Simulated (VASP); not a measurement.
# B (Fd-3m) in VASP: single point with r2SCAN

Aim: the single point of B with r2SCAN.

Everything below comes from runs of VASP 6.6.1. Logs are shortened: lines on timing, memory, paths and dates and some standing lists are left out, and cuts for length are marked.

## (1) The cell of the first run

It takes space group Fd-3m (No. 227, cubic). The conventional cell has a = 4.065 Å, b = 4.065 Å, c = 4.065 Å, α = 90.00°, β = 90.00°, γ = 90.00°. Within 2.3 Å of B (site symmetry -43m) lie 4 B at 1.76 Å.

This isn't the form of B at room conditions, which is rhombohedral.

## (2) Single point, r2SCAN

File POSCAR:

```
B
1.0
    0.0000000000      2.0324387925      2.0324387925
    2.0324387925      0.0000000000      2.0324387925
    2.0324387925      2.0324387925      0.0000000000
B
2
Direct
    0.0000000000      0.0000000000      0.0000000000
    0.2500000000      0.2500000000      0.2500000000
```

File INCAR.step1:

```
PREC     = Accurate       # precision mode
ENCUT    = 550            # plane-wave cutoff, eV
ISMEAR   = -1             # smearing method
SIGMA    = 0.1            # smearing width, eV
LREAL    = F              # projectors in reciprocal space
LASPH    = T              # aspherical terms in the spheres
NELM     = 120            # most SCF steps
NBANDS   = 10             # bands
GGA      = PE             # functional
ALGO     = Normal         # electronic algorithm
EDIFF    = 1E-5           # SCF threshold, eV
LWAVE    = T              # write WAVECAR
LCHARG   = F              # write CHGCAR
GGA_COMPAT= F
```

File INCAR.step2:

```
PREC     = Accurate       # precision mode
ENCUT    = 550            # plane-wave cutoff, eV
EDIFF    = 1E-6           # SCF threshold, eV
ISMEAR   = -1             # smearing method
SIGMA    = 0.1            # smearing width, eV
LREAL    = F              # projectors in reciprocal space
LASPH    = T              # aspherical terms in the spheres
NELM     = 120            # most SCF steps
ALGO     = Normal         # electronic algorithm
ISIF     = 2              # what is computed and relaxed
LWAVE    = F              # write WAVECAR
LCHARG   = F              # write CHGCAR
METAGGA  = R2SCAN         # meta-GGA
LMIXTAU  = T            
NBANDS   = 10             # bands
ISTART   = 1            
GGA_COMPAT= F
```

File KPOINTS:

```
regular mesh
0
Gamma
  14 14 14
```

Potentials or basis: VASP PAW PBE potentials, release 64 (B).

Command:

```sh
cat potpaw_PBE.64/B/POTCAR > POTCAR
cp INCAR.step1 INCAR
mpirun -np 1 vasp_std > vasp.out
cp INCAR.step2 INCAR
mpirun -np 1 vasp_std > vasp.out
```

OUTCAR:

```text
PREC = Accurate
   ENCUT = 550
   EDIFF = 1E-6
   ISMEAR = -1
   LREAL = F
   LASPH = T
   NELM = 120
   ISIF = 2
   METAGGA = R2SCAN
   ISTART = 1

 ion  position               nearest neighbor table
   1  0.000  0.000  0.000-   2 1.76   2 1.76   2 1.76   2 1.76
   2  0.250  0.250  0.250-   1 1.76   1 1.76   1 1.76   1 1.76

  LATTYP: Found a face centered cubic cell.
 ALAT       =     4.0648775850

  Lattice vectors:

 A1 = (   0.0000000000,   2.0324387925,   2.0324387925)
 A2 = (   2.0324387925,   0.0000000000,   2.0324387925)
 A3 = (   2.0324387925,   2.0324387925,   0.0000000000)

Analysis of symmetry for initial positions (statically):
=====================================================================
 Subroutine PRICEL returns:
 Original cell was already a primitive cell.

 Routine SETGRP: Setting up the symmetry group for a
 face centered cubic supercell.

 Subroutine GETGRP returns: Found 48 space group operations
 (whereof 24 operations were pure point group operations)
 out of a pool of 48 trial point group operations.

The static configuration has the point symmetry T_d .
 The point group associated with its full space group is O_h .

Analysis of symmetry for dynamics (positions and initial velocities):
=====================================================================
 Subroutine PRICEL returns:
 Original cell was already a primitive cell.

 Routine SETGRP: Setting up the symmetry group for a
 face centered cubic supercell.

 Subroutine GETGRP returns: Found 48 space group operations
 (whereof 24 operations were pure point group operations)
 out of a pool of 48 trial point group operations.

The dynamic configuration has the point symmetry T_d .
 The point group associated with its full space group is O_h .

 Subroutine INISYM returns: Found 48 space group operations
 (whereof 24 operations are pure point group operations),
 and found     1 'primitive' translations

----------------------------------------------------------------------------------------

                                     Primitive cell

  volume of cell :      16.7912

  direct lattice vectors                    reciprocal lattice vectors
     0.000000000  2.032438792  2.032438792    -0.246009868  0.246009868  0.246009868
     2.032438792  0.000000000  2.032438792     0.246009868 -0.246009868  0.246009868
     2.032438792  2.032438792  0.000000000     0.246009868  0.246009868 -0.246009868

  length of vectors
     2.874302505  2.874302505  2.874302505     0.426101591  0.426101591  0.426101591

  position of ions in fractional coordinates (direct lattice)
     0.000000000  0.000000000  0.000000000
     0.250000000  0.250000000  0.250000000

  ion indices of the primitive-cell ions
   primitive index   ion index
                 1           1
                 2           2

----------------------------------------------------------------------------------------

 KPOINTS: regular mesh

Automatic generation of k-mesh.
 Grid dimensions read from file:
 generate k-points for:   14   14   14

 Generating k-lattice:

  Cartesian coordinates                     Fractional coordinates (reciprocal lattice)
    -0.017572133  0.017572133  0.017572133     0.071428571  0.000000000  0.000000000
     0.017572133 -0.017572133  0.017572133     0.000000000  0.071428571  0.000000000
     0.017572133  0.017572133 -0.017572133     0.000000000  0.000000000  0.071428571

  Length of vectors
     0.030435828  0.030435828  0.030435828

  Shift w.r.t. Gamma in fractional coordinates (k-lattice)
     0.000000000  0.000000000  0.000000000

 Subroutine IBZKPT returns following result:
 ===========================================

 Found    104 irreducible k-points:

 Following reciprocal coordinates:
            Coordinates               Weight
  0.000000  0.000000  0.000000      1.000000
  0.071429  0.000000  0.000000      8.000000
  0.142857  0.000000  0.000000      8.000000
  0.214286  0.000000  0.000000      8.000000
  0.285714  0.000000  0.000000      8.000000
  0.357143  0.000000  0.000000      8.000000
[... 16 lines left out ...]
  0.214286  0.142857  0.000000     24.000000
  0.285714  0.142857  0.000000     24.000000
 [... further k-points ...]
   k-points           NKPTS =    104   k-points in BZ     NKDIM =    104   number of bands    NBANDS=     10
   number of dos      NEDOS =    301   number of ions     NIONS =      2
   total plane-waves  NPLWV =  13824
   dimension x,y,z NGX =    24 NGY =   24 NGZ =   24
   dimension x,y,z NGXF=    48 NGYF=   48 NGZF=   48
   ions per type =               2
   NGX,Y,Z   is equivalent  to a cutoff of  13.88, 13.88, 13.88 a.u.
   NGXF,Y,Z  is equivalent  to a cutoff of  27.76, 27.76, 27.76 a.u.
 SYSTEM =  unknown system
   PREC   = accura    normal or accurate (medium, high low for compatibility)
   ISTART =      1    job   : 0-new  1-cont  2-samecut
   ICHARG =      0    charge: 1-file 2-atom 10-const
   ISPIN  =      1    spin polarized calculation?
   LNONCOLLINEAR =      F non collinear calculations
   LSORBIT =      F    spin-orbit coupling
   LASPH  =      T    aspherical Exc in radial PAW
   ENCUT  =  550.0 eV  40.42 Ry    6.36 a.u.   5.50  5.50  5.50*2*pi/ulx,y,z
   NELM   =    120;   NELMIN=  2; NELMDL=  0     # of ELM steps
   EDIFF  = 0.1E-05   stopping-criterion for ELM
   LREAL  =      F    real-space projection
   EDIFFG = 0.1E-04   stopping-criterion for IOM
   NSW    =      0    number of steps for IOM
   IBRION =     -1    ionic relax: 0-MD 1-quasi-New 2-CG
   NFREE  =      0    steps in history (QN), initial steepest desc. (CG)
   ISIF   =      2    stress and relaxation
   ISYM   =      2    0-nonsym 1-usesym 2-fastsym
   POTIM  = 0.5000    time-step for ionic-motion
   TEBEG  =    0.0;   TEEND  =   0.0 temperature during run
   PSTRESS=    0.0 pullay stress
   NELECT =       6.0000    total number of electrons
   NUPDOWN=      -1.0000    fix difference up-down
   EMIN   =  10.00;   EMAX   =-10.00  energy-range for DOS
   EFERMI =   0.00;   METHOD = LEGACY
   ISMEAR =    -1;   SIGMA  =   0.10  broadening in eV -4-tet -1-fermi 0-gaus
   EFERMI_NEDOS =   21; number of points for ismear=-14 and -15
   IALGO  =     38    algorithm
   IMIX   =      4    mixing-type and parameters
     AMIX     =   0.40;   BMIX     =  1.00
     AMIX_MAG =   1.60;   BMIX_MAG =  1.00
  volume/ion in A,a.u.               =       8.40        56.66
  Fermi-wavevector in a.u.,A,eV,Ry     =   1.161710  2.195314 18.362020  1.349570
  Thomas-Fermi vector in A             =   2.298279
   LORBIT       =      0    0 simple, 1 ext, 2 COOP (PROOUT), +10 PAW based schemes
   METAGGA = R2SCAN    functional components
   LHFCALC =     F    Hartree Fock is set to
   AEXX    =    0.0000 exact exchange contribution
   IVDW    =     0    specifies the selected vdW correction
   LEPSILON=     F    determine dielectric tensor
   LRPA    =     F    only Hartree local field effects (RPA)
 non-spin polarized calculation
  energy-cutoff  :      550.00
  volume of cell :       16.79
 maximum number of plane-waves:       531
 NGX is ok and might be reduce to    24

 number of electron       6.0000000 magnetization

 Free energy of the ion-electron system (eV)
  ---------------------------------------------------
  ext. energy  EPLUGINS =         0.00000000
  ---------------------------------------------------
  free energy    TOTEN  =       -12.71096545 eV

  energy without entropy =      -12.68533321  energy(sigma->0) =      -12.69814933

 E-fermi :   3.6351     XC(G=0): -11.8358

 val. band max:        3.5527856382   @ k =  -0.2857   0.1429   0.0000
 cond. band min:       3.6413220654   @ k =   0.4286   0.2857   0.0714
 fundamental gap:      0.0885364272
 Fermi energy:         3.6351366600

 k-point     1 :       0.0000    0.0000    0.0000
  band No.  band energies     occupation
      1     -10.0111      2.00000
      2       7.9610      0.00000
      3       7.9610      0.00000
      4       7.9610      0.00000
      5      12.2246      0.00000
      6      12.2246      0.00000
      7      12.2246      0.00000
      8      20.9372      0.00000
      9      23.6550      0.00000
     10      27.3750      0.00000

 k-point     2 :       0.0714    0.0000    0.0000
  band No.  band energies     occupation
      1      -9.8947      2.00000
      2       7.0981      0.00000
      3       7.7272      0.00000
      4       7.7272      0.00000
      5      12.5306      0.00000
      6      12.5306      0.00000
      7      12.8125      0.00000
      8      20.9407      0.00000
      9      23.8682      0.00000
     10      26.0443      0.00000

 k-point     3 :       0.1429    0.0000    0.0000
  band No.  band energies     occupation
      1      -9.5461      2.00000
      2       5.2988      0.00000
      3       7.2028      0.00000
      4       7.2028      0.00000
      5      13.2200      0.00000
      6      13.2200      0.00000
      7      13.8243      0.00000
      8      20.9412      0.00000
      9      24.3623      0.00000
     10      24.7838      0.00000

 k-point     4 :       0.2143    0.0000    0.0000
  band No.  band energies     occupation
      1      -8.9677      2.00000
      2       3.2507      1.95810
      3       6.6322      0.00000
      4       6.6322      0.00000
      5      13.9055      0.00000
      6      13.9056      0.00000
      7      14.6853      0.00000
      8      20.9098      0.00000
      9      24.2509      0.00000
     10      24.2509      0.00000

 k-point     5 :       0.2857    0.0000    0.0000
  band No.  band energies     occupation
      1      -8.1642      2.00000
      2       1.1914      2.00000
      3       6.1376      0.00000
      4       6.1376      0.00000
      5      14.3228      0.00000
      6      14.3228      0.00000
      7      15.3089      0.00000
      8      20.8195      0.00000
      9      24.6087      0.00000
     10      24.6087      0.00000

 k-point     6 :       0.3571    0.0000    0.0000
  band No.  band energies     occupation
      1      -7.1462      2.00000
      2      -0.7701      2.00000
      3       5.7683      0.00000
      4       5.7683      0.00000
      5      14.4422      0.00000
      6      14.4422      0.00000
      7      15.7239      0.00000
      8      20.6850      0.00000
      9      25.5946      0.00000
     10      25.7905      0.00000
[... 183 lines left out ...]
 k-point    21 :      -0.0714    0.0714    0.0000
  band No.  band energies     occupation
      1      -9.7009      2.00000
      2       6.3895      0.00000
      3       6.6655      0.00000
      4       7.7598      0.00000
      5      12.5606      0.00000
      6      13.2760      0.00000
      7      13.5549      0.00000
      8      20.8327      0.00000
      9      24.1861      0.00000
     10      24.4203      0.00000

 k-point    22 :       0.1429    0.1429    0.0000
  band No.  band energies     occupation
      1      -9.3914      2.00000
      2       5.9938      0.00000
      3       5.9938      0.00000
      4       6.6297      0.00000
      5      11.7857      0.00000
      6      14.8230      0.00000
      7      14.8230      0.00000
      8      19.2425      0.00000
      9      24.0949      0.00000
     10      24.7402      0.00000

 k-point    23 :       0.2143    0.1429    0.0000
  band No.  band energies     occupation
      1      -8.9673      2.00000
      2       4.5951      0.00014
      3       5.3840      0.00000
      4       6.2608      0.00000
      5      11.9409      0.00000
      6      15.7281      0.00000
      7      15.7521      0.00000
      8      18.2156      0.00000
      9      24.4532      0.00000
     10      25.2539      0.00000

 k-point    24 :       0.2857    0.1429    0.0000
  band No.  band energies     occupation
      1      -8.3157      2.00000
      2       2.7226      1.99978
      3       4.9139      0.00001
      4       5.7441      0.00000
      5      12.5096      0.00000
      6      16.3442      0.00000
      7      16.4393      0.00000
      8      17.7907      0.00000
      9      24.9750      0.00000
     10      25.6372      0.00000

 [... further k-points ...]
[... 5 lines left out ...]
  --------------------------------------------------------------------------------------
  -------------------------------------------------------------------------------------
  Total       -0.1504716     -0.1504716     -0.1504716      0.0000000      0.0000000     -0.0000000
  in kB      -14.3576299    -14.3576299    -14.3576299      0.0000000      0.0000000     -0.0000000
  external PRESSURE =     -14.3576299 kB  Pullay stress =       0.0000000 kB

 VOLUME and BASIS-vectors are now :
 -----------------------------------------------------------------------------
  energy-cutoff  :      550.00
  volume of cell :       16.79
      direct lattice vectors                 reciprocal lattice vectors
     0.000000000  2.032438792  2.032438792    -0.246009868  0.246009868  0.246009868
     2.032438792  0.000000000  2.032438792     0.246009868 -0.246009868  0.246009868
     2.032438792  2.032438792  0.000000000     0.246009868  0.246009868 -0.246009868

 POSITION                                       TOTAL-FORCE (eV/Angst)
 -----------------------------------------------------------------------------------
      0.00000      0.00000      0.00000        -0.000000     -0.000000     -0.000000
      1.01622      1.01622      1.01622         0.000000      0.000000      0.000000
 -----------------------------------------------------------------------------------
    total drift:                               -0.000000     -0.000000      0.000000

  FREE ENERGIE OF THE ION-ELECTRON SYSTEM (eV)
  ---------------------------------------------------
  free  energy   TOTEN  =       -12.7109654536 eV

  energy  without entropy=      -12.6853332123  energy(sigma->0) =      -12.69814933
```

Wall time 64 s (1 thread of Intel Xeon 8259CL, shared host); peak memory 0.14 GiB.

What came out:

| Quantity | Value |
| --- | --- |
| Free energy | -12.7110 eV |
| Pressure | -1.4 GPa |
| Band gap on the k mesh | zero (bands 3 and 4 overlap by 7.46 eV) |

Levels at points of the mesh, in eV from the Fermi level:
```
           k point  band 1  band 2  band 3  band 4  band 5  band 6
(0.00, 0.00, 0.00)  -13.65    4.33    4.33    4.33    8.59    8.59
(0.50, 0.00, 0.00)   -8.64   -7.32    1.83    1.83   10.75   10.75
(0.50, 0.50, 0.00)   -6.37   -6.37   -1.33   -1.33    7.59    7.59
```

Caveat: the PAW data sets were made with another functional, which shifts forces and pressure a little.

The gap in the log of VASP goes by the Fermi energy; the results here count the filled bands.